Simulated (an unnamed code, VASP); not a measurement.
## TiSi2: VASP beside the unnamed code

```
Ti Si
1.0
     1.75890   -6.67580    0.00000
     1.75890    6.67580    0.00000
     0.00000    0.00000    3.55689
Ti Si
2 4
Cartesian
  1.7589 -5.3069 2.6677
  1.7589 5.3069 0.8892
  1.7589 -0.8013 2.6677
  1.7589 0.8013 0.8892
  1.7589 3.3443 2.6677
  1.7589 -3.3443 0.8892
```

Alike in both runs: functional PBEsol; k mesh 10 × 10 × 10; occupations fermi-dirac, width 0.15 eV; no spin polarisation.

The unnamed code relaxed the structure, and its values are those at the end. VASP's run is a single point on that final structure, the one shown.

|  | VASP | unnamed code |
| --- | --- | --- |
| version | VASP 6.6.1 | unnamed code |
| potentials or method | VASP PAW PBE potentials, release 64 (Ti_sv, Si) | scalar-relativistic, plane waves, PAW |
| plane-wave cutoff (eV) | 520 | 420 |
| valence electrons in the cell | 40 | 40 |

The unnamed code gave:

- gap on the k mesh at the Fermi level (eV): none
- pressure (GPa): 0.0

Q: What did VASP give for the same quantities?

A: gap on the k mesh at the Fermi level (eV): none; pressure (GPa): 0.1.

VASP's potentials were made for PBE, not for PBEsol, and the unnamed code warns of the same on its side. A gap of «none» marks a metal or a gap that the smearing closes. The functional is the same, so the differences come from potentials, cutoffs and numerics.

How long it took:

|  | VASP | unnamed code |
| --- | --- | --- |
| wall time | not given | 27 s |
| run on | 1 core | 4 threads |
| processor | Intel Xeon Platinum 8559C (Emerald Rapids) | AMD EPYC 7R43 (Zen 3) |
| launch command | `mpirun -np 1 vasp_std > vasp.out` | `dft run input.yaml --threads 4 --pin off --max-ram 10240MiB --backend cpu --events-out ev --progress --plain --runs-dir out` |

Each run was timed once on a host shared with other jobs, which can slow it. The unnamed code's time covers its whole relaxation, of 5 steps. The unnamed code was a development build.
